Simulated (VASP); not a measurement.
# HfB5C2 (Amm2) in VASP: single point with PBE

Aim: the single point of HfB5C2 with PBE.

Everything below comes from runs of VASP 6.6.1. Logs are shortened: lines on timing, memory, paths and dates and some standing lists are left out, and cuts for length are marked.

## 1. The cell of the first run

It takes space group Amm2 (No. 38, orthorhombic). Conventional cell: a = 7.146 Å, b = 4.661 Å, c = 4.916 Å, α = 90.00°, β = 90.00°, γ = 90.00°. Within 3.2 Å of Hf (site symmetry mm2) lie 10 B at 2.44 to 2.99 Å. Within 2.1 Å of B (site symmetry m) lie 2 C at 1.57 Å and 2 B at 1.63 to 1.81 Å. B (site symmetry m) has 2 B at 1.55 to 1.63 Å within 2.1 Å. B (site symmetry mm2) has 4 C at 1.64 to 1.85 Å and 2 B at 1.81 Å within 2.2 Å. C (site symmetry m) has 4 B at 1.57 to 1.85 Å and 1 C at 1.86 Å within 2.1 Å.

The cell was generated, and may not be a known phase.

## 2. Single point, PBE

INCAR reads:

```
ALGO     = Normal         # electronic algorithm
EDIFF    = 1E-6           # SCF threshold, eV
ENCUT    = 600            # plane-wave cutoff, eV
GGA      = PE             # functional
GGA_COMPAT= F            
ISIF     = 2              # what is computed and relaxed
ISMEAR   = 0              # smearing method
LASPH    = T              # aspherical terms in the spheres
LCHARG   = T              # write CHGCAR
LELF     = T              # ELF
LREAL    = F              # projectors in reciprocal space
LVHAR    = T            
LWAVE    = F              # write WAVECAR
NBANDS   = 26             # bands
NELM     = 120            # most SCF steps
PREC     = Accurate       # precision mode
SIGMA    = 0.2            # smearing width, eV
```

KPOINTS reads:

```
k-points
0
Gamma
  2 5 5
```

POSCAR reads:

```
HfB5C2
1.0
    7.1460318275      0.0000000000      0.0000000000
    0.0000000000      2.3304832161      2.4577637179
    0.0000000000     -2.3304832161      2.4577637179
Hf B C
1 5 2
Direct
    0.0000000000      0.4519994225      0.4519994225
    0.6728060536      0.8297554672      0.8297554672
    0.3271939464      0.8297554672      0.8297554672
    0.1085444377     -0.0775797647     -0.0775797647
    0.8914555623     -0.0775797647     -0.0775797647
    0.5000000000      0.5603823147      0.5603823147
    0.5000000000      0.0859055716      0.6870761062
    0.5000000000      0.6870761062      0.0859055716
```

Potentials or basis: VASP PAW PBE potentials, release 64 (Hf_pv, B, C).

Started as:

```sh
cat potpaw_PBE.64/Hf_pv/POTCAR potpaw_PBE.64/B/POTCAR potpaw_PBE.64/C/POTCAR > POTCAR
mpirun -np 1 vasp_std > vasp.out
```

OUTCAR:

```text
EDIFF = 1E-6
   ENCUT = 600
   GGA = PE
   ISIF = 2
   ISMEAR = 0
   LASPH = T
   LREAL = F
   NELM = 120
   PREC = Accurate

 ion  position               nearest neighbor table
   1  0.000  0.452  0.452-   4 2.44   5 2.44   4 2.46   5 2.46   4 2.46   5 2.46   4 2.72   5 2.72
                             2 2.99   3 2.99
   2  0.673  0.830  0.830-   7 1.57   8 1.57   5 1.63   6 1.81   1 2.99
   3  0.327  0.830  0.830-   7 1.57   8 1.57   4 1.63   6 1.81   1 2.99
   4  0.109  0.922  0.922-   5 1.55   3 1.63   1 2.44   1 2.46   1 2.46   1 2.72
   5  0.891  0.922  0.922-   4 1.55   2 1.63   1 2.44   1 2.46   1 2.46   1 2.72
   6  0.500  0.560  0.560-   7 1.64   8 1.64   2 1.81   3 1.81   7 1.85   8 1.85
   7  0.500  0.086  0.687-   2 1.57   3 1.57   6 1.64   6 1.85   8 1.86
   8  0.500  0.687  0.086-   2 1.57   3 1.57   6 1.64   6 1.85   7 1.86

  LATTYP: Found a base centered orthorhombic cell.
 ALAT       =     4.6609664322
 B/A-ratio  =     1.0546154982
 C/A-ratio  =     1.5331652634

  Lattice vectors:

 A1 = (   0.0000000000,   2.3304832161,  -2.4577637179)
 A2 = (   0.0000000000,   2.3304832161,   2.4577637179)
 A3 = (   7.1460318275,   0.0000000000,   0.0000000000)

Analysis of symmetry for initial positions (statically):
=====================================================================
 Subroutine PRICEL returns:
 Original cell was already a primitive cell.

 Routine SETGRP: Setting up the symmetry group for a
 base centered orthorhombic supercell.

 Subroutine GETGRP returns: Found  4 space group operations
 (whereof  4 operations were pure point group operations)
 out of a pool of  8 trial point group operations.

The static configuration has the point symmetry C_2v.

Analysis of symmetry for dynamics (positions and initial velocities):
=====================================================================
 Subroutine PRICEL returns:
 Original cell was already a primitive cell.

 Routine SETGRP: Setting up the symmetry group for a
 base centered orthorhombic supercell.

 Subroutine GETGRP returns: Found  4 space group operations
 (whereof  4 operations were pure point group operations)
 out of a pool of  8 trial point group operations.

The dynamic configuration has the point symmetry C_2v.

 Subroutine INISYM returns: Found  4 space group operations
 (whereof  4 operations are pure point group operations),
 and found     1 'primitive' translations

----------------------------------------------------------------------------------------

                                     Primitive cell

  volume of cell :      81.8618

  direct lattice vectors                    reciprocal lattice vectors
     7.146031827  0.000000000  0.000000000     0.139937804  0.000000000  0.000000000
     0.000000000  2.330483216  2.457763718     0.000000000  0.214547780  0.203436968
     0.000000000 -2.330483216  2.457763718     0.000000000 -0.214547780  0.203436968

  length of vectors
     7.146031827  3.386997861  3.386997861     0.139937804  0.295664252  0.295664252

  position of ions in fractional coordinates (direct lattice)
     0.000000000  0.451999423  0.451999423
     0.672806054  0.829755467  0.829755467
     0.327193946  0.829755467  0.829755467
     0.108544438  0.922420235  0.922420235
     0.891455562  0.922420235  0.922420235
     0.500000000  0.560382315  0.560382315
     0.500000000  0.085905572  0.687076106
     0.500000000  0.687076106  0.085905572

  ion indices of the primitive-cell ions
   primitive index   ion index
                 1           1
                 2           2
                 3           3
                 4           4
                 5           5
                 6           6
                 7           7
                 8           8

----------------------------------------------------------------------------------------

 KPOINTS: k-points

Automatic generation of k-mesh.
 Grid dimensions read from file:
 generate k-points for:    2    5    5

 Generating k-lattice:

  Cartesian coordinates                     Fractional coordinates (reciprocal lattice)
     0.069968902  0.000000000  0.000000000     0.500000000  0.000000000  0.000000000
     0.000000000  0.042909556  0.040687394     0.000000000  0.200000000  0.000000000
     0.000000000 -0.042909556  0.040687394     0.000000000  0.000000000  0.200000000

  Length of vectors
     0.069968902  0.059132850  0.059132850

  Shift w.r.t. Gamma in fractional coordinates (k-lattice)
     0.000000000  0.000000000  0.000000000

 Subroutine IBZKPT returns following result:
 ===========================================

 Found     18 irreducible k-points:

 Following reciprocal coordinates:
            Coordinates               Weight
  0.000000  0.000000  0.000000      1.000000
  0.500000  0.000000  0.000000      1.000000
  0.000000  0.200000  0.000000      4.000000
  0.500000  0.200000  0.000000      4.000000
  0.000000  0.400000  0.000000      4.000000
  0.500000  0.400000  0.000000      4.000000
[... 10 lines left out ...]
  0.000000 -0.400000  0.400000      2.000000
  0.500000 -0.400000  0.400000      2.000000
   k-points           NKPTS =     18   k-points in BZ     NKDIM =     18   number of bands    NBANDS=     26
   number of dos      NEDOS =    301   number of ions     NIONS =      8
   total plane-waves  NPLWV =  47040
   dimension x,y,z NGX =    60 NGY =   28 NGZ =   28
   dimension x,y,z NGXF=   120 NGYF=   56 NGZF=   56
   ions per type =               1   5   2
   NGX,Y,Z   is equivalent  to a cutoff of  13.96, 13.74, 13.74 a.u.
   NGXF,Y,Z  is equivalent  to a cutoff of  27.92, 27.49, 27.49 a.u.
 SYSTEM =  unknown system
   PREC   = accura    normal or accurate (medium, high low for compatibility)
   ISTART =      0    job   : 0-new  1-cont  2-samecut
   ICHARG =      2    charge: 1-file 2-atom 10-const
   ISPIN  =      1    spin polarized calculation?
   LNONCOLLINEAR =      F non collinear calculations
   LSORBIT =      F    spin-orbit coupling
   LASPH  =      T    aspherical Exc in radial PAW
   ENCUT  =  600.0 eV  44.10 Ry    6.64 a.u.  14.27  6.76  6.76*2*pi/ulx,y,z
   NELM   =    120;   NELMIN=  2; NELMDL= -5     # of ELM steps
   EDIFF  = 0.1E-05   stopping-criterion for ELM
   LREAL  =      F    real-space projection
   EDIFFG = 0.1E-04   stopping-criterion for IOM
   NSW    =      0    number of steps for IOM
   IBRION =     -1    ionic relax: 0-MD 1-quasi-New 2-CG
   NFREE  =      0    steps in history (QN), initial steepest desc. (CG)
   ISIF   =      2    stress and relaxation
   ISYM   =      2    0-nonsym 1-usesym 2-fastsym
   POTIM  = 0.5000    time-step for ionic-motion
   TEBEG  =    0.0;   TEEND  =   0.0 temperature during run
   PSTRESS=    0.0 pullay stress
   NELECT =      33.0000    total number of electrons
   NUPDOWN=      -1.0000    fix difference up-down
   EMIN   =  10.00;   EMAX   =-10.00  energy-range for DOS
   EFERMI =   0.00;   METHOD = LEGACY
   ISMEAR =     0;   SIGMA  =   0.20  broadening in eV -4-tet -1-fermi 0-gaus
   EFERMI_NEDOS =   21; number of points for ismear=-14 and -15
   IALGO  =     38    algorithm
   IMIX   =      4    mixing-type and parameters
     AMIX     =   0.40;   BMIX     =  1.00
     AMIX_MAG =   1.60;   BMIX_MAG =  1.00
  volume/ion in A,a.u.               =      10.23        69.05
  Fermi-wavevector in a.u.,A,eV,Ry     =   1.209351  2.285343 19.898935  1.462530
  Thomas-Fermi vector in A             =   2.344931
   LORBIT       =      0    0 simple, 1 ext, 2 COOP (PROOUT), +10 PAW based schemes
   GGA     = PE    functional components
   LHFCALC =     F    Hartree Fock is set to
   AEXX    =    0.0000 exact exchange contribution
   IVDW    =     0    specifies the selected vdW correction
   LEPSILON=     F    determine dielectric tensor
   LRPA    =     F    only Hartree local field effects (RPA)
 non-spin polarized calculation
 Gauss-broadening in eV      SIGMA  =   0.20
  energy-cutoff  :      600.00
  volume of cell :       81.86
 maximum number of plane-waves:      2752
 NGX is ok and might be reduce to    60

 number of electron      32.9999998 magnetization

 Free energy of the ion-electron system (eV)
  ---------------------------------------------------
  ext. energy  EPLUGINS =         0.00000000
  ---------------------------------------------------
  free energy    TOTEN  =       -57.68545636 eV

  energy without entropy =      -57.65680017  energy(sigma->0) =      -57.67112826

 E-fermi :   4.7032     XC(G=0): -10.8772

 val. band max:        4.6667159420   @ k =   0.5000   0.2000   0.0000
 cond. band min:       4.8529060210   @ k =   0.5000   0.2000   0.0000
 fundamental gap:      0.1861900790
 Fermi energy:         4.7032113351

 k-point     1 :       0.0000    0.0000    0.0000
  band No.  band energies     occupation
      1     -26.6530      2.00000
      2     -26.2177      2.00000
      3     -26.2162      2.00000
      4     -12.8452      2.00000
      5      -6.3266      2.00000
      6      -5.1936      2.00000
[... 18 lines left out ...]
     25      10.8859      0.00000
     26      11.8528      0.00000

 k-point     2 :       0.5000    0.0000    0.0000
  band No.  band energies     occupation
      1     -26.6530      2.00000
      2     -26.2177      2.00000
      3     -26.2162      2.00000
      4     -12.8394      2.00000
      5      -6.6788      2.00000
      6      -4.1979      2.00000
[... 18 lines left out ...]
     25      10.7215      0.00000
     26      11.4804      0.00000

 k-point     3 :       0.0000    0.2000    0.0000
  band No.  band energies     occupation
      1     -26.6446      2.00000
      2     -26.3059      2.00000
      3     -26.2067      2.00000
      4     -12.5942      2.00000
      5      -5.8484      2.00000
      6      -5.3253      2.00000
[... 398 lines left out ...]
 k-point    17 :       0.0000   -0.4000    0.4000
  band No.  band energies     occupation
      1     -26.6092      2.00000
      2     -26.4210      2.00000
      3     -26.3997      2.00000
      4     -11.3779      2.00000
      5      -6.8562      2.00000
      6      -5.2391      2.00000
[... 18 lines left out ...]
     25      10.7365      0.00000
     26      11.2513      0.00000

 k-point    18 :       0.5000   -0.4000    0.4000
  band No.  band energies     occupation
      1     -26.6092      2.00000
      2     -26.4210      2.00000
      3     -26.3997      2.00000
      4     -11.3777      2.00000
      5      -6.8519      2.00000
      6      -5.2096      2.00000
[... 18 lines left out ...]
     25      10.9837      0.00000
     26      11.8877      0.00000

------------------------ aborting loop because EDIFF is reached ----------------------------------------

  FORCE on cell =-STRESS in cart. coord.  units (eV):
  Direction    XX          YY          ZZ          XY          YZ          ZX
  --------------------------------------------------------------------------------------
  -------------------------------------------------------------------------------------
  Total        0.0062804     -0.2757484      0.2190477      0.0000000      0.0000000      0.0000000
  in kB        0.1229193     -5.3968779      4.2871462      0.0000000      0.0000000      0.0000000
  external PRESSURE =      -0.3289375 kB  Pullay stress =       0.0000000 kB

 VOLUME and BASIS-vectors are now :
 -----------------------------------------------------------------------------
  energy-cutoff  :      600.00
  volume of cell :       81.86
      direct lattice vectors                 reciprocal lattice vectors
     7.146031827  0.000000000  0.000000000     0.139937804  0.000000000  0.000000000
     0.000000000  2.330483216  2.457763718     0.000000000  0.214547780  0.203436968
     0.000000000 -2.330483216  2.457763718     0.000000000 -0.214547780  0.203436968

 POSITION                                       TOTAL-FORCE (eV/Angst)
 -----------------------------------------------------------------------------------
      0.00000      0.00000      2.22182         0.000000      0.000000      0.013542
      4.80789      0.00000      4.07869         0.102193      0.000000      0.010438
      2.33814      0.00000      4.07869        -0.102193      0.000000      0.010438
      0.77566      0.00000      4.53418        -0.012934      0.000000     -0.008508
      6.37037      0.00000      4.53418         0.012934      0.000000     -0.008508
      3.57302      0.00000      2.75457         0.000000      0.000000     -0.037757
      3.57302     -1.40102      1.89981         0.000000     -0.038499      0.010178
      3.57302      1.40102      1.89981         0.000000      0.038499      0.010178
 -----------------------------------------------------------------------------------
    total drift:                                0.000000      0.000000      0.000028

  FREE ENERGIE OF THE ION-ELECTRON SYSTEM (eV)
  ---------------------------------------------------
  free  energy   TOTEN  =       -57.6854563606 eV

  energy  without entropy=      -57.6568001653  energy(sigma->0) =      -57.67112826
```

Run time: 35 s. Hardware: 1 thread of Intel Xeon (Emerald Rapids), shared host; peak memory 0.23 GiB.

Results:

```yaml
Free_energy: -57.6855 eV
Pressure: 0.0 GPa
Largest_force: 0.103 eV/Å
Band_gap_on_the_k_mesh: zero (an odd number of electrons rules out a gap without spin polarisation)
```

Forces on the atoms (eV/Å):
```
Hf   0.000  0.000  0.014
B    0.102  0.000  0.010
B   -0.102  0.000  0.010
B   -0.013  0.000 -0.009
B    0.013  0.000 -0.009
B    0.000  0.000 -0.038
C    0.000 -0.038  0.010
C    0.000  0.038  0.010
```

Levels at points of the mesh, in eV from the Fermi level:
| k point | band 13 | band 14 | band 15 | band 16 | band 17 | band 18 | band 19 | band 20 | band 21 | band 22 |
| --- | --- | --- | --- | --- | --- | --- | --- | --- | --- | --- |
| (0.00, 0.00, 0.00) | -2.83 | -1.60 | -0.39 | -0.31 | 0.40 | 1.00 | 1.83 | 2.39 | 2.99 | 3.05 |
| (0.50, 0.00, 0.00) | -3.00 | -1.27 | -0.97 | 0.49 | 0.55 | 0.72 | 1.00 | 2.95 | 3.04 | 3.47 |

Caveat: the k points lie up to 0.44 Å⁻¹ apart, too coarse for converged energies and pressures of a metal; spin-orbit coupling is left out, which moves the levels of the heavy elements; an odd number of electrons without spin polarisation forces a metal; a magnetic or distorted state may lie lower.

The gap in the log of VASP goes by the Fermi energy; the results here count the filled bands.